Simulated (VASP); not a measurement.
Wanted: the native input for a VASP 6.6.1 run.

```yaml
Task: single point
Functional: PBE
Potentials_or_basis: VASP PAW PBE potentials, release 64 (Mo_sv, S)
Cutoff: 400 eV
k_mesh: 12 × 12 × 1
Occupations: fermi-dirac, width 0.02 eV
Spin: no spin polarisation
Dipole_correction: yes
Further_INCAR_settings: ALGO = Normal; EDIFF = 1e-06; NBANDS = 20; NELMDL = -8
```

The structure of MoS2 lies in POSCAR:

```
MoS2
1.0
    3.1838699128      0.0000000000      0.0000000000
   -1.5919349564      2.7573122269      0.0000000000
    0.0000000000      0.0000000000     30.5725179208
Mo S
1 2
Direct
    0.3333333333      0.6666666667      0.2943820337
    0.6666666667      0.3333333333      0.3451609465
    0.6666666667      0.3333333333      0.2436031209
```

One way to write it, as run:

INCAR

```
SYSTEM = MoS2
ALGO = Normal ; DIPOL = 0.5 0.5 0.294
EDIFF = 1E-6 ; ENCUT = 400
GGA = PE ; GGA_COMPAT = .False.
IDIPOL = 3 ; ISIF = 2
ISMEAR = -1 ; LASPH = .True.
LCHARG = .False. ; LDIPOL = .True.
LREAL = .False. ; LWAVE = .False.
NBANDS = 20 ; NELM = 120
NELMDL = -8 ; PREC = Accurate
SIGMA = 0.02
```

KPOINTS

```
k-points
0
Gamma
  12 12 1
  0 0 0
```

Potentials or basis: VASP PAW PBE potentials, release 64 (Mo_sv, S).

Run with:

```console
$ cat potpaw_PBE.64/Mo_sv/POTCAR potpaw_PBE.64/S/POTCAR > POTCAR
$ mpirun -np 1 vasp_std > vasp.out
```

Results of the run:

```yaml
Largest_force: 0.189 eV/Å
Band_gap_on_the_k_mesh: 1.61 eV (least direct gap 1.66 eV)
```

Wall time 70 s on 1 thread of Intel Xeon 8481C, with other jobs on the host, peak memory 0.33 GiB.
